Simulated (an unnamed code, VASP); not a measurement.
# Two plane-wave programs on HfN

```
CELL_PARAMETERS angstrom
0.00000 2.25586 2.25586
2.25586 0.00000 2.25586
2.25586 2.25586 0.00000
ATOMIC_POSITIONS crystal
Hf 0.00000 0.00000 0.00000
N 0.50000 0.50000 0.50000
```

Alike in both runs: task single point; functional LDA; k mesh 8 × 8 × 8; occupations gaussian, width 0.1 eV; no spin polarisation.

```csv
,VASP,unnamed code
version,VASP 6.6.1,unnamed code
potentials or method,"VASP PAW LDA potentials, release 64 (Hf_pv, N), cutoff 600 eV","scalar-relativistic, plane waves, PAW"
valence electrons in the cell,15,31
```

The unnamed code gave:

* gap on the k mesh at the Fermi level (eV): none
* pressure (GPa): -8.0

Q: Which values does VASP return?

A: gap on the k mesh at the Fermi level (eV): none; pressure (GPa): -9.3.

LDA's correlation is that of Perdew and Zunger in VASP and of Perdew and Wang (1992) in the unnamed code. A gap of «none» marks a metal or a gap that the smearing closes. VASP's potentials hold 15 valence electrons a cell and the unnamed code's 31, so a difference there can come from the potentials and not from the codes.

Neither program's run includes spin-orbit coupling.

Time and hardware:

- unnamed code: 0.67 s of wall time on 4 threads of an Intel Xeon Platinum 8259CL (Skylake/Cascade Lake), started by `dft run input.yaml --threads 4 --pin off --max-ram 10240MiB --backend cpu --events-out ev --progress --plain --runs-dir out`.

Each time is that of a single run on a shared host, so it is rough. A run may also have computed things that aren't shown. The unnamed code was a development build.
